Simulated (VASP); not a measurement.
Set up this calculation in VASP 6.6.1, as the native input.

- Task: relaxation of cell and atoms
- Functional: PBE
- Potentials or basis: VASP PAW PBE potentials, release 64 (Ta_pv, As)
- Cutoff: 500 eV
- k mesh: 4 × 4 × 4
- Occupations: gaussian, width 0.2 eV
- Spin: no spin polarisation
- Dipole correction: no
- Further INCAR settings: ALGO = Normal; EDIFF = 1e-07; IBRION = 2; EDIFFG = -0.08; NSW = 36; ISIF = 3

The structure of TaAs3 lies in POSCAR:

```
TaAs3
1.0
    3.0708844400      1.7729759600      3.3373175200
   -3.0708844400      1.7729759600      3.3373175200
    0.0000000000     -3.5459519200      3.3373175200
Ta As
1 3
Direct
    0.5000000000      0.5000000000      0.5000000000
    0.5000000000      0.5000000000      0.0000000000
    0.0000000000      0.5000000000      0.5000000000
    0.5000000000      0.0000000000      0.5000000000
```

The cell was generated, and may not be a known phase.

One way to write it, as run:

INCAR

```
  ALGO = Normal
  EDIFF = 1E-7
  EDIFFG = -0.08
  ENCUT = 500
  GGA = PE
  GGA_COMPAT = False
  IBRION = 2
  ISIF = 3
  ISMEAR = 0
  LASPH = True
  LCHARG = False
  LREAL = False
  LWAVE = False
  NELM = 120
  NELMIN = 4
  NSW = 36
  PREC = Accurate
  SIGMA = 0.2
```

KPOINTS

```
k-points
0
Gamma
  4 4 4
```

Potentials or basis: VASP PAW PBE potentials, release 64 (Ta_pv, As).

The run is started by

```sh
$ cat potpaw_PBE.64/Ta_pv/POTCAR potpaw_PBE.64/As/POTCAR > POTCAR
$ mpirun -np 1 vasp_std > vasp.out
```

Results of the run:

| Quantity | Value |
| --- | --- |
| Relaxed volume | 28.85 Å³/atom |
| Relaxed cell | a = 5.088 Å, b = 5.088 Å, c = 5.088 Å, α = 71.77°, β = 71.77°, γ = 71.77° |
| Space group after relaxing (to 0.1 Å) | R-3m (No. 166) |
| Energy gained by relaxing | 109.6 meV/atom |
| Ionic steps | 11 |
| Pressure after relaxing | 0.0 GPa |
| Band gap on the k mesh | zero (bands 13 and 14 overlap by 2.91 eV) |

Caveat: spin-orbit coupling is left out, which moves the levels of the heavy elements.

It took 4.7 min on 1 thread of Intel(R) Xeon(R) Processor (Emerald Rapids), on a shared host, peak memory 0.22 GiB.
